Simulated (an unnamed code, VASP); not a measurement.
# MgS in VASP and in the unnamed code

```xyz
2
Lattice="0.0000 2.7969 2.7969 2.7969 0.0000 2.7969 2.7969 2.7969 0.0000" Properties=species:S:1:pos:R:3 pbc="T T T"
Mg    0.0000    0.0000    0.0000
S     1.3985    1.3985    1.3985
```

Alike in both runs: task single point; functional LDA; k mesh 8 × 8 × 8; occupations gaussian, width 0.02 eV; no spin polarisation.

```csv
,VASP,unnamed code
version,VASP 6.6.1,unnamed code
potentials or method,"VASP PAW LDA potentials, release 64 (Mg, S), cutoff 600 eV","scalar-relativistic, plane waves, PAW"
valence electrons in the cell,8,16
```

|  | VASP | unnamed code | unnamed code less VASP |
| --- | --- | --- | --- |
| gap on the k mesh at the Fermi level (eV) | 3.38 | 3.36 | -0.012 |
| least direct gap on the mesh (eV) | 3.38 | 3.36 | -0.012 |
| pressure (GPa) | -0.3 | 0.0 | +0.32 |

LDA's correlation is that of Perdew and Zunger in VASP and of Perdew and Wang (1992) in the unnamed code. VASP's potentials hold 8 valence electrons a cell and the unnamed code's 16, so a difference there can come from the potentials and not from the codes.

Run times:

- unnamed code: 0.67 s of wall time on 4 threads of an Intel Xeon Platinum 8488C (Sapphire Rapids), started by `dft run input.yaml --threads 4 --pin off --max-ram 10240MiB --backend cpu --events-out ev --progress --plain --runs-dir out`.

Each run was timed once on a shared host, so it is rough. A run may also have computed things that aren't shown. The unnamed code was a development build.
